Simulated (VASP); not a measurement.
Set up this calculation in VASP 6.6.1, as the native input.

- Task: single point
- Functional: PBE
- Potentials or basis: VASP PAW PBE potentials, release 64 (Al, Rh_pv, I)
- Cutoff: 520 eV
- k mesh: 3 × 3 × 2
- Occupations: gaussian, width 0.2 eV
- Spin: collinear spin, ferromagnetic start
- Starting moments: [0.0, 0.0, 1.0, 0.0, 0.0, 0.0, 0.0] μB
- Dipole correction: no
- Further INCAR settings: ALGO = Normal; EDIFF = 1e-06; NBANDS = 38

The structure of Al2RhI4 lies in POSCAR:

```
Al2RhI4
1.0
    5.2348619713      0.0000000000      0.0000000000
   -2.6174309857      4.5335234525      0.0000000000
    0.0000000000      0.0000000000     10.2575235955
Al Rh I
2 1 4
Direct
    0.3333333333      0.6666666667      0.5000000000
    0.6666666667      0.3333333333      0.5000000000
    0.0000000000      0.0000000000      0.5000000000
    0.3333333333      0.6666666667      0.7850253388
    0.3333333333      0.6666666667      0.2149746612
    0.6666666667      0.3333333333      0.2149746612
    0.6666666667      0.3333333333      0.7850253388
```

The cell was built from a structure type or drawn by symmetry, and may not be a known phase.

These files were run (other wordings do the same):

INCAR

```
PREC = Accurate
ENCUT = 520
EDIFF = 1E-6
ISMEAR = 0
SIGMA = 0.2
LREAL = F
LASPH = T
NELM = 150
ALGO = Normal
ISIF = 2
LWAVE = F
LCHARG = F
ISPIN = 2
MAGMOM = 0 0 1 0 0 0 0
LORBIT = 11
LMAXMIX = 4
GGA = PE
NBANDS = 38
```

KPOINTS

```
regular mesh
0
Gamma
  3 3 2
```

Potentials or basis: VASP PAW PBE potentials, release 64 (Al, Rh_pv, I).

Command:

```console
$ cat potpaw_PBE.64/Al/POTCAR potpaw_PBE.64/Rh_pv/POTCAR potpaw_PBE.64/I/POTCAR > POTCAR
$ mpirun -np 1 vasp_std > vasp.out
```

Results of the run:

```
Pressure                                              : -0.2 GPa
Largest force                                         : 0.028 eV/Å
Net moment                                            : 0.00 μB per cell
Valence electrons inside the program's atomic spheres : Al 0.68; Rh 13.52; I 4.26
```

Caveat: the k points lie up to 0.46 Å⁻¹ apart; this functional lacks dispersion, which binds the layers, so the pressure and a relaxed spacing across them are unreliable.

Wall time 120 s on 1 thread of Intel(R) Xeon(R) 6975P-C (Granite Rapids), on a shared host, peak memory 0.48 GiB.
